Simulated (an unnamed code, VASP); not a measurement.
**TaN in VASP and in the unnamed code**

```
Ta N
1.0
     3.05000    0.00000    0.00000
    -1.52500    2.64138    0.00000
     0.00000    0.00000    4.94000
Ta N
2 2
Direct
  0.33333 0.66667 0.00000
  0.66667 0.33333 0.50000
  0.33333 0.66667 0.38500
  0.66667 0.33333 0.88500
```

Alike in both runs: task relaxation of cell and atoms; functional r2SCAN; k mesh 10 × 10 × 6; occupations fermi-dirac, width 0.05 eV; no spin polarisation; Hubbard terms Ta d U = 6.0 eV.

|  | VASP | unnamed code |
| --- | --- | --- |
| version | VASP 6.6.1 | unnamed code |
| potentials or method | VASP PAW PBE potentials, release 64 (Ta_pv, N) | unnamed-code PAW |
| plane-wave cutoff (eV) | 600 | 500 |
| valence electrons in the cell | 32 | 36 |

```tsv
	VASP	unnamed code	unnamed code less VASP
gap on the k mesh at the Fermi level, each at its own relaxed structure (eV)	0.41	0.58	+0.172
relaxed volume (Å³/atom)	13.72	13.29	-0.430
relaxed length of the cell vector where the two differ most in proportion (Å)	3.196	3.151	-0.0444
```

VASP's potentials were made for PBE, not for r2SCAN. The programs project onto different local orbitals, so the same U acts differently, and such runs can settle in different states. VASP's potentials hold 32 valence electrons a cell and the unnamed code's 36, so a difference there can come from the potentials and not from the codes.

Spin-orbit coupling is off throughout. Noted on VASP's run: the volume moved by over 15 %. Noted on the unnamed code's run: the volume moved by over 15 %; the plane-wave basis is chosen anew once the cell has moved, so the energies of steps on either side of that aren't comparable.

Time and hardware:

|  | VASP | unnamed code |
| --- | --- | --- |
| wall time | not given | 81 s |
| run on | 1 core | 2 threads |
| processor | Intel Xeon Platinum 8559C (Emerald Rapids) | Arm Neoverse V2 |
| launch command | `mpirun -np 1 vasp_std > vasp.out` | `dft run input.yaml --threads 2 --pin off --max-ram 5632MiB --backend cpu --events-out ev --progress --plain --runs-dir out` |

Each time is that of a single run on a shared host, so it is rough. The unnamed code's time covers its whole relaxation, of 14 steps. The unnamed code was a development build. These times show the scale of the cost.
